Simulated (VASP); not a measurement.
# AcS (P6_3/mmc) in VASP: notebook

The runs below take AcS through single point, relaxation of shape and atoms at fixed volume, with PBE.

Everything below comes from runs of VASP 6.6.1. Logs are shortened: lines on timing, memory, paths and dates and some standing lists are left out, and cuts for length are marked.

## (1) The cell of the first run

The structure is hexagonal, space group P6_3/mmc (No. 194). The conventional cell has a = 4.614 Å, b = 4.614 Å, c = 6.431 Å, α = 90.00°, β = 90.00°, γ = 120.00°. Within 4.2 Å of Ac (site symmetry -6m2) lie 6 S at 3.11 Å and 6 Ac at 4.18 Å. S (site symmetry -3m) has 6 Ac at 3.11 Å and 2 S at 3.22 Å within 4.1 Å.

## (2) Single point, PBE

INCAR reads:

```
ALGO     = Normal         # electronic algorithm
EDIFF    = 1E-6           # SCF threshold, eV
ENCUT    = 520            # plane-wave cutoff, eV
GGA      = PE             # functional
ISIF     = 2              # what is computed and relaxed
ISMEAR   = 0              # smearing method
LASPH    = T              # aspherical terms in the spheres
LCHARG   = F              # write CHGCAR
LREAL    = F              # projectors in reciprocal space
LWAVE    = F              # write WAVECAR
NBANDS   = 25             # bands
NELM     = 100            # most SCF steps
PREC     = Accurate       # precision mode
SIGMA    = 0.05           # smearing width, eV
```

KPOINTS reads:

```
k-points
0
Gamma
  6 6 4
```

POSCAR reads:

```
AcS
1.0
    4.6143023464      0.0000000000      0.0000000000
   -2.3071511732      3.9961030527      0.0000000000
    0.0000000000      0.0000000000      6.4312078019
Ac S
2 2
Direct
    0.3333333333      0.6666666667      0.2500000000
    0.6666666667      0.3333333333      0.7500000000
    0.0000000000      0.0000000000      0.0000000000
    0.0000000000      0.0000000000      0.5000000000
```

Potentials or basis: VASP PAW PBE potentials, release 64 (Ac, S).

The run is started by

```console
$ cat potpaw_PBE.64/Ac/POTCAR potpaw_PBE.64/S/POTCAR > POTCAR
$ mpirun -np 1 vasp_std > vasp.out
```

OUTCAR:

```text
EDIFF = 1E-6
   ENCUT = 520
   GGA = PE
   ISIF = 2
   ISMEAR = 0
   LASPH = T
   LREAL = F
   NELM = 100
   PREC = Accurate

 ion  position               nearest neighbor table
   1  0.333  0.667  0.250-   3 3.11   4 3.11   3 3.11   4 3.11   3 3.11   4 3.11
   2  0.667  0.333  0.750-   3 3.11   4 3.11   3 3.11   4 3.11   3 3.11   4 3.11
   3  0.000  0.000  0.000-   1 3.11   2 3.11   1 3.11   2 3.11   2 3.11   1 3.11
   4  0.000  0.000  0.500-   1 3.11   2 3.11   1 3.11   2 3.11   2 3.11   1 3.11

  LATTYP: Found a hexagonal cell.
 ALAT       =     4.6143023464
 C/A-ratio  =     1.3937551810

  Lattice vectors:

 A1 = (   4.6143023464,   0.0000000000,   0.0000000000)
 A2 = (  -2.3071511732,   3.9961030527,   0.0000000000)
 A3 = (   0.0000000000,   0.0000000000,   6.4312078019)

Analysis of symmetry for initial positions (statically):
=====================================================================
 Subroutine PRICEL returns:
 Original cell was already a primitive cell.

 Routine SETGRP: Setting up the symmetry group for a
 hexagonal supercell.

 Subroutine GETGRP returns: Found 24 space group operations
 (whereof 12 operations were pure point group operations)
 out of a pool of 24 trial point group operations.

The static configuration has the point symmetry D_3d.
 The point group associated with its full space group is D_6h.

Analysis of symmetry for dynamics (positions and initial velocities):
=====================================================================
 Subroutine PRICEL returns:
 Original cell was already a primitive cell.

 Routine SETGRP: Setting up the symmetry group for a
 hexagonal supercell.

 Subroutine GETGRP returns: Found 24 space group operations
 (whereof 12 operations were pure point group operations)
 out of a pool of 24 trial point group operations.

The dynamic configuration has the point symmetry D_3d.
 The point group associated with its full space group is D_6h.

 Subroutine INISYM returns: Found 24 space group operations
 (whereof 12 operations are pure point group operations),
 and found     1 'primitive' translations

----------------------------------------------------------------------------------------

                                     Primitive cell

  volume of cell :     118.5865

  direct lattice vectors                    reciprocal lattice vectors
     4.614302346  0.000000000  0.000000000     0.216717485  0.125121898  0.000000000
    -2.307151173  3.996103053  0.000000000     0.000000000  0.250243797  0.000000000
     0.000000000  0.000000000  6.431207802     0.000000000  0.000000000  0.155491788

  length of vectors
     4.614302346  4.614302346  6.431207802     0.250243797  0.250243797  0.155491788

  position of ions in fractional coordinates (direct lattice)
     0.333333333  0.666666667  0.250000000
     0.666666667  0.333333333  0.750000000
     0.000000000  0.000000000  0.000000000
     0.000000000  0.000000000  0.500000000

  ion indices of the primitive-cell ions
   primitive index   ion index
                 1           1
                 2           2
                 3           3
                 4           4

----------------------------------------------------------------------------------------

 KPOINTS: k-points

Automatic generation of k-mesh.
 Grid dimensions read from file:
 generate k-points for:    6    6    4

 Generating k-lattice:

  Cartesian coordinates                     Fractional coordinates (reciprocal lattice)
     0.036119581  0.020853650  0.000000000     0.166666667  0.000000000  0.000000000
     0.000000000  0.041707299  0.000000000     0.000000000  0.166666667  0.000000000
     0.000000000  0.000000000  0.038872947     0.000000000  0.000000000  0.250000000

  Length of vectors
     0.041707299  0.041707299  0.038872947

  Shift w.r.t. Gamma in fractional coordinates (k-lattice)
     0.000000000  0.000000000  0.000000000

 Subroutine IBZKPT returns following result:
 ===========================================

 Found     21 irreducible k-points:

 Following reciprocal coordinates:
            Coordinates               Weight
  0.000000  0.000000  0.000000      1.000000
  0.166667  0.000000  0.000000      6.000000
  0.333333 -0.000000  0.000000      6.000000
  0.500000  0.000000  0.000000      3.000000
  0.166667  0.166667  0.000000      6.000000
  0.333333  0.166667  0.000000     12.000000
[... 13 lines left out ...]
  0.333333  0.166667  0.500000     12.000000
  0.333333  0.333333  0.500000      2.000000
   k-points           NKPTS =     21   k-points in BZ     NKDIM =     21   number of bands    NBANDS=     25
   number of dos      NEDOS =    301   number of ions     NIONS =      4
   total plane-waves  NPLWV =  62208
   dimension x,y,z NGX =    36 NGY =   36 NGZ =   48
   dimension x,y,z NGXF=    72 NGYF=   72 NGZF=   96
   ions per type =               2   2
   NGX,Y,Z   is equivalent  to a cutoff of  12.97, 12.97, 12.41 a.u.
   NGXF,Y,Z  is equivalent  to a cutoff of  25.94, 25.94, 24.82 a.u.
 SYSTEM =  unknown system
   PREC   = accura    normal or accurate (medium, high low for compatibility)
   ISTART =      0    job   : 0-new  1-cont  2-samecut
   ICHARG =      2    charge: 1-file 2-atom 10-const
   ISPIN  =      1    spin polarized calculation?
   LNONCOLLINEAR =      F non collinear calculations
   LSORBIT =      F    spin-orbit coupling
   LASPH  =      T    aspherical Exc in radial PAW
   ENCUT  =  520.0 eV  38.22 Ry    6.18 a.u.   8.58  8.58 11.96*2*pi/ulx,y,z
   NELM   =    100;   NELMIN=  2; NELMDL= -5     # of ELM steps
   EDIFF  = 0.1E-05   stopping-criterion for ELM
   LREAL  =      F    real-space projection
   EDIFFG = 0.1E-04   stopping-criterion for IOM
   NSW    =      0    number of steps for IOM
   IBRION =     -1    ionic relax: 0-MD 1-quasi-New 2-CG
   NFREE  =      0    steps in history (QN), initial steepest desc. (CG)
   ISIF   =      2    stress and relaxation
   ISYM   =      2    0-nonsym 1-usesym 2-fastsym
   POTIM  = 0.5000    time-step for ionic-motion
   TEBEG  =    0.0;   TEEND  =   0.0 temperature during run
   PSTRESS=    0.0 pullay stress
   NELECT =      34.0000    total number of electrons
   NUPDOWN=      -1.0000    fix difference up-down
   EMIN   =  10.00;   EMAX   =-10.00  energy-range for DOS
   EFERMI =   0.00;   METHOD = LEGACY
   ISMEAR =     0;   SIGMA  =   0.05  broadening in eV -4-tet -1-fermi 0-gaus
   EFERMI_NEDOS =   21; number of points for ismear=-14 and -15
   IALGO  =     38    algorithm
   IMIX   =      4    mixing-type and parameters
     AMIX     =   0.40;   BMIX     =  1.00
     AMIX_MAG =   1.60;   BMIX_MAG =  1.00
  volume/ion in A,a.u.               =      29.65       200.07
  Fermi-wavevector in a.u.,A,eV,Ry     =   1.079500  2.039960 15.855149  1.165321
  Thomas-Fermi vector in A             =   2.215467
   LORBIT       =      0    0 simple, 1 ext, 2 COOP (PROOUT), +10 PAW based schemes
   GGA     = PE    functional components
   LHFCALC =     F    Hartree Fock is set to
   AEXX    =    0.0000 exact exchange contribution
   IVDW    =     0    specifies the selected vdW correction
   LEPSILON=     F    determine dielectric tensor
   LRPA    =     F    only Hartree local field effects (RPA)
 non-spin polarized calculation
 Gauss-broadening in eV      SIGMA  =   0.05
  energy-cutoff  :      520.00
  volume of cell :      118.59
 maximum number of plane-waves:      3224
 NGX is ok and might be reduce to    36
   NGX = 17   NGY = 17   NGZ = 23

 number of electron      34.0000002 magnetization

 Free energy of the ion-electron system (eV)
  ---------------------------------------------------
  ext. energy  EPLUGINS =         0.00000000
  ---------------------------------------------------
  free energy    TOTEN  =       -23.46457045 eV

  energy without entropy =      -23.46061159  energy(sigma->0) =      -23.46259102

 E-fermi :   7.1425     XC(G=0):  -9.7901

 val. band max:        7.1132784122   @ k =   0.3333  -0.0000   0.5000
 cond. band min:       7.1773905740   @ k =   0.5000   0.0000   0.5000
 fundamental gap:      0.0641121617
 Fermi energy:         7.1425022200

 k-point     1 :       0.0000    0.0000    0.0000
  band No.  band energies     occupation
      1     -28.7248      2.00000
      2     -28.6692      2.00000
      3      -9.3873      2.00000
      4      -8.4293      2.00000
      5      -8.4293      2.00000
      6      -8.2957      2.00000
[... 17 lines left out ...]
     24      11.5014      0.00000
     25      11.5538      0.00000

 k-point     2 :       0.1667    0.0000    0.0000
  band No.  band energies     occupation
      1     -28.7188      2.00000
      2     -28.6700      2.00000
      3      -9.2722      2.00000
      4      -8.6968      2.00000
      5      -8.4891      2.00000
      6      -8.4558      2.00000
[... 17 lines left out ...]
     24      10.7702      0.00000
     25      10.7846      0.00000

 k-point     3 :       0.3333   -0.0000    0.0000
  band No.  band energies     occupation
      1     -28.7050      2.00000
      2     -28.6733      2.00000
      3      -9.1791      2.00000
      4      -8.9776      2.00000
      5      -8.5809      2.00000
      6      -8.5742      2.00000
[... 17 lines left out ...]
     24      10.4457      0.00000
     25      10.6121      0.00000

 k-point     4 :       0.5000    0.0000    0.0000
  band No.  band energies     occupation
      1     -28.6955      2.00000
      2     -28.6776      2.00000
      3      -9.3682      2.00000
      4      -8.7221      2.00000
      5      -8.6287      2.00000
      6      -8.6208      2.00000
[... 17 lines left out ...]
     24      10.7621      0.00000
     25      10.8685      0.00000

 k-point     5 :       0.1667    0.1667    0.0000
  band No.  band energies     occupation
      1     -28.7089      2.00000
      2     -28.6721      2.00000
      3      -9.0668      2.00000
      4      -9.0623      2.00000
      5      -8.6296      2.00000
      6      -8.4474      2.00000
[... 17 lines left out ...]
     24      10.2714      0.00000
     25      10.5065      0.00000

 k-point     6 :       0.3333    0.1667    0.0000
  band No.  band energies     occupation
      1     -28.6956      2.00000
      2     -28.6775      2.00000
      3      -9.3501      2.00000
      4      -8.7649      2.00000
      5      -8.6544      2.00000
      6      -8.5567      2.00000
[... 17 lines left out ...]
     24      10.6640      0.00000
     25      10.6997      0.00000
[... 309 lines left out ...]
 k-point    18 :       0.5000    0.0000    0.5000
  band No.  band energies     occupation
      1     -28.6866      2.00000
      2     -28.6866      2.00000
      3      -9.2057      2.00000
      4      -9.2057      2.00000
      5      -8.4537      2.00000
      6      -8.4537      2.00000
[... 17 lines left out ...]
     24      10.7752      0.00000
     25      10.8481      0.00000

 k-point    19 :       0.1667    0.1667    0.5000
  band No.  band energies     occupation
      1     -28.6905      2.00000
      2     -28.6905      2.00000
      3      -9.0747      2.00000
      4      -9.0747      2.00000
      5      -8.5003      2.00000
      6      -8.5003      2.00000
[... 17 lines left out ...]
     24      10.2082      0.00000
     25      11.0104      0.00000

 k-point    20 :       0.3333    0.1667    0.5000
  band No.  band energies     occupation
      1     -28.6866      2.00000
      2     -28.6866      2.00000
      3      -9.1324      2.00000
      4      -9.1324      2.00000
      5      -8.6430      2.00000
      6      -8.6430      2.00000
[... 17 lines left out ...]
     24      10.6361      0.00000
     25      11.2338      0.00000

 k-point    21 :       0.3333    0.3333    0.5000
  band No.  band energies     occupation
      1     -28.6852      2.00000
      2     -28.6852      2.00000
      3      -9.0038      2.00000
      4      -9.0038      2.00000
      5      -8.8831      2.00000
      6      -8.8831      2.00000
[... 17 lines left out ...]
     24      10.7422      0.00000
     25      11.4085      0.00000

------------------------ aborting loop because EDIFF is reached ----------------------------------------

  FORCE on cell =-STRESS in cart. coord.  units (eV):
  Direction    XX          YY          ZZ          XY          YZ          ZX
  --------------------------------------------------------------------------------------
  -------------------------------------------------------------------------------------
  Total       -4.5426015     -4.5426015      5.7776837      0.0000000      0.0000000      0.0000000
  in kB      -61.3733671    -61.3733671     78.0600948      0.0000000      0.0000000      0.0000000
  external PRESSURE =     -14.8955465 kB  Pullay stress =       0.0000000 kB

 VOLUME and BASIS-vectors are now :
 -----------------------------------------------------------------------------
  energy-cutoff  :      520.00
  volume of cell :      118.59
      direct lattice vectors                 reciprocal lattice vectors
     4.614302346  0.000000000  0.000000000     0.216717485  0.125121898  0.000000000
    -2.307151173  3.996103053  0.000000000     0.000000000  0.250243797  0.000000000
     0.000000000  0.000000000  6.431207802     0.000000000  0.000000000  0.155491788

 POSITION                                       TOTAL-FORCE (eV/Angst)
 -----------------------------------------------------------------------------------
     -0.00000      2.66407      1.60780         0.000000      0.000000      0.000000
      2.30715      1.33203      4.82341        -0.000000      0.000000      0.000000
      0.00000      0.00000      0.00000        -0.000000      0.000000      0.000000
      0.00000      0.00000      3.21560         0.000000      0.000000      0.000000
 -----------------------------------------------------------------------------------
    total drift:                               -0.000000      0.000000     -0.000000

  FREE ENERGIE OF THE ION-ELECTRON SYSTEM (eV)
  ---------------------------------------------------
  free  energy   TOTEN  =       -23.4645704526 eV

  energy  without entropy=      -23.4606115865  energy(sigma->0) =      -23.46259102
```

Wall time 47 s (1 thread of Intel Xeon 6975P-C (Granite Rapids), shared host); peak memory 0.27 GiB.

What came out:

```
Free energy            : -23.4646 eV
Pressure               : -1.5 GPa
Band gap on the k mesh : zero (bands 17 and 18 overlap by 0.98 eV)
```

Caveat: the stress differs along the axes, from -6 to 8 GPa; spin-orbit coupling is left out, which moves the levels of the heavy elements.

## (3) Single point, PBE

This run uses another cell than the first one, of 28.69 Å³/atom.

INCAR reads:

```
  ALGO = Normal
  EDIFF = 1E-6
  ENCUT = 520
  GGA = PE
  ISIF = 2
  ISMEAR = 0
  LASPH = True
  LCHARG = False
  LREAL = False
  LWAVE = False
  NBANDS = 25
  NELM = 100
  PREC = Accurate
  SIGMA = 0.05
```

KPOINTS reads:

```
k-points
0
Gamma
  10 10 6
```

POSCAR reads:

```
AcS
1.0
    4.2664845164      0.0000000000      0.0000000000
   -2.1332422582      3.6948839761      0.0000000000
    0.0000000000      0.0000000000      7.2793620544
Ac S
2 2
Direct
    0.3333333333      0.6666666667      0.2500000000
    0.6666666667      0.3333333333      0.7500000000
    0.0000000000      0.0000000000      0.0000000000
    0.0000000000      0.0000000000      0.5000000000
```

Potentials or basis: VASP PAW PBE potentials, release 64 (Ac, S).

The run is started by

```console
$ cat potpaw_PBE.64/Ac/POTCAR potpaw_PBE.64/S/POTCAR > POTCAR
$ mpirun -np 1 vasp_std > vasp.out
```

Run time: 69 s. Hardware: 1 thread of Intel Xeon 6975P-C (Granite Rapids), shared host; peak memory 0.33 GiB.

The run converged. Its results:

| Quantity | Value |
| --- | --- |
| Free energy | -24.1917 eV |
| Pressure | 0.0 GPa |
| Band gap on the k mesh | zero (bands 17 and 18 overlap by 0.84 eV) |

Levels at points of the mesh, in eV from the Fermi level:
```tsv
k point	band 13	band 14	band 15	band 16	band 17	band 18	band 19	band 20	band 21	band 22
(0.00, 0.00, 0.00)	-4.10	-3.96	-3.96	-2.74	-0.58	-0.04	0.71	0.71	0.78	1.23
(0.50, 0.00, 0.00)	-4.33	-4.26	-3.42	-3.01	-1.24	0.97	1.81	2.68	3.19	3.30
(0.00, 0.00, 0.50)	-4.07	-4.07	-4.07	-4.07	0.70	0.70	1.26	1.26	1.83	1.83
(0.50, 0.00, 0.50)	-4.31	-4.31	-4.03	-4.03	-0.08	-0.08	2.65	2.65	3.35	3.35
```

Caveat: spin-orbit coupling is left out, which moves the levels of the heavy elements.

## (4) Relaxation of shape and atoms at fixed volume, PBE

This run uses another cell than the first one, of 28.69 Å³/atom.

INCAR reads:

```
PREC = Accurate ; ENCUT = 600
EDIFF = 1E-6 ; ISMEAR = 0
SIGMA = 0.05 ; LREAL = False
LASPH = True ; NELM = 100
ALGO = Normal ; ISIF = 4
LWAVE = False ; LCHARG = False
GGA = PE ; IBRION = 2
NSW = 60 ; EDIFFG = -0.01
```

KPOINTS reads:

```
regular mesh
0
Gamma
  10 10 6
```

POSCAR reads:

```
AcS
1.0
    4.2458449734      0.0000000000      0.0000000000
   -2.1229224867      3.6770096075      0.0000000000
    0.0000000000      0.0000000000      7.3503057091
Ac S
2 2
Direct
    0.3333333333      0.6666666667      0.2500000000
    0.6666666667      0.3333333333      0.7500000000
    0.0000000000      0.0000000000      0.0000000000
    0.0000000000      0.0000000000      0.5000000000
```

The run is started by

```console
$ cat potpaw_PBE.64/Ac/POTCAR potpaw_PBE.64/S/POTCAR > POTCAR
$ mpirun -np 1 vasp_std > vasp.out
```

Run time: 3.1 min. Hardware: 1 thread of Intel Xeon 6975P-C (Granite Rapids), shared host; peak memory 0.39 GiB.

It converged, with:

* Free energy: -24.1922 eV
* Energy gained by relaxing: 0.7 meV/atom
* Ionic steps: 4
* Pressure after relaxing: 0.0 GPa
* Band gap on the k mesh: zero (bands 17 and 18 overlap by 0.84 eV)

Step by step:
| step | energy change (eV) | largest force (eV/Å) | pressure (GPa) | volume (Å³) |
| --- | --- | --- | --- | --- |
| 1 | 0.0000 | 0.0000 | -0.02 | 114.75 |
| 2 | -0.0017 | 0.0000 | 0.00 | 114.75 |
| 3 | -0.0026 | 0.0000 | 0.03 | 114.75 |
| 4 | -0.0027 | 0.0000 | 0.03 | 114.75 |

Final structure:
```
Ac S
1.0
     4.26652    0.00000    0.00000
    -2.13326    3.69492    0.00000
     0.00000    0.00000    7.27923
Ac S
2 2
Direct
  0.33333 0.66667 0.25000
  0.66667 0.33333 0.75000
  0.00000 0.00000 0.00000
  0.00000 0.00000 0.50000
```

Levels at points of the mesh, in eV from the Fermi level:
```
           k point  band 13  band 14  band 15  band 16  band 17  band 18  band 19  band 20  band 21
(0.00, 0.00, 0.00)    -4.10    -3.96    -3.96    -2.74    -0.58    -0.04     0.71     0.71     0.78
(0.50, 0.00, 0.00)    -4.33    -4.26    -3.42    -3.01    -1.24     0.97     1.81     2.68     3.19
(0.00, 0.00, 0.50)    -4.07    -4.07    -4.07    -4.07     0.70     0.70     1.26     1.26     1.83
(0.50, 0.00, 0.50)    -4.31    -4.31    -4.03    -4.03    -0.08    -0.08     2.65     2.65     3.35
```

Caveat: spin-orbit coupling is left out, which moves the levels of the heavy elements.

## (5) Summary

```csv
task,cell,k mesh,cutoff (eV),gap on the mesh (eV),pressure (GPa)
single point,"a = 4.614, b = 4.614, c = 6.431 Å, angles 90.0, 90.0, 120.0°, 4 atoms",6 × 6 × 4,520,none,-1.5
single point,"a = 4.266, b = 4.266, c = 7.279 Å, angles 90.0, 90.0, 120.0°, 4 atoms",10 × 10 × 6,520,none,0.0
relaxation of shape and atoms at fixed volume,"relaxed from a = 4.246, b = 4.246, c = 7.350 Å, angles 90.0, 90.0, 120.0°, 4 atoms",10 × 10 × 6,600,none,0.0
```

Alike in all rows: level PBE; potentials or basis VASP PAW PBE potentials, release 64 (Ac, S); no spin polarisation; smearing gaussian 0.05 eV.

Caveats: spin-orbit coupling is left out, which moves the levels of the heavy elements; the stress differs along the axes, from -6 to 8 GPa (at least some runs).

Absolute energies hang on the potentials; compare differences alone.

The gap in the log of VASP goes by the Fermi energy; the results here count the filled bands.